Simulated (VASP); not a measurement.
Set up this calculation in VASP 6.6.1, as the native input.

* Task: single point
* Functional: PBE
* Dispersion: D3(BJ)
* Potentials or basis: VASP PAW PBE potentials, release 64 (W_sv, Se)
* Cutoff: 400 eV
* k mesh: 6 × 6 × 1
* Occupations: gaussian, width 0.1 eV
* Spin: no spin polarisation
* Dipole correction: yes
* Further INCAR settings: ALGO = Normal; EDIFF = 1e-06; NBANDS = 20; NELMDL = -8

The structure of WSe2 lies in POSCAR:

```
WSe2
1.0
    3.2857534021      0.0000000000      0.0000000000
   -1.6428767011      2.8455459168      0.0000000000
    0.0000000000      0.0000000000     32.0000000000
W Se
1 2
Direct
    0.0000000000      0.0000000000      0.5000000000
    0.3333333333      0.6666666667      0.5526360903
    0.3333333333      0.6666666667      0.4473639097
```

One way to write it, as run:

INCAR

```
SYSTEM = WSe2
  PREC = Accurate
  ENCUT = 400
  EDIFF = 1E-6
  ISMEAR = 0
  SIGMA = 0.1
  LREAL = .FALSE.
  LASPH = .TRUE.
  NELM = 120
  ALGO = Normal
  ISIF = 2
  LWAVE = .FALSE.
  LCHARG = .FALSE.
  LDIPOL = .TRUE.
  IDIPOL = 3
  DIPOL = 0.5 0.5 0.500
  GGA = PE
  IVDW = 12
  NBANDS = 20
  GGA_COMPAT = .FALSE.
  NELMDL = -8
```

KPOINTS

```
regular mesh
0
G
  6 6 1
  0 0 0
```

Potentials or basis: VASP PAW PBE potentials, release 64 (W_sv, Se).

Launch:

```console
$ cat potpaw_PBE.64/W_sv/POTCAR potpaw_PBE.64/Se/POTCAR > POTCAR
$ mpirun -np 1 vasp_std > vasp.out
```

It gave:

```yaml
Largest_force: 0.054 eV/Å
Band_gap_on_the_k_mesh: 1.65 eV, indirect (least direct gap 1.67 eV)
Dispersion_energy_per_atom: -0.337 eV
```

Caveat: spin-orbit coupling is left out, which moves the levels of the heavy elements.

It took 50 s on 1 thread of Intel(R) Xeon(R) Platinum 8375C CPU @ 2.90GHz (Ice Lake), on a shared host, peak memory 0.34 GiB.
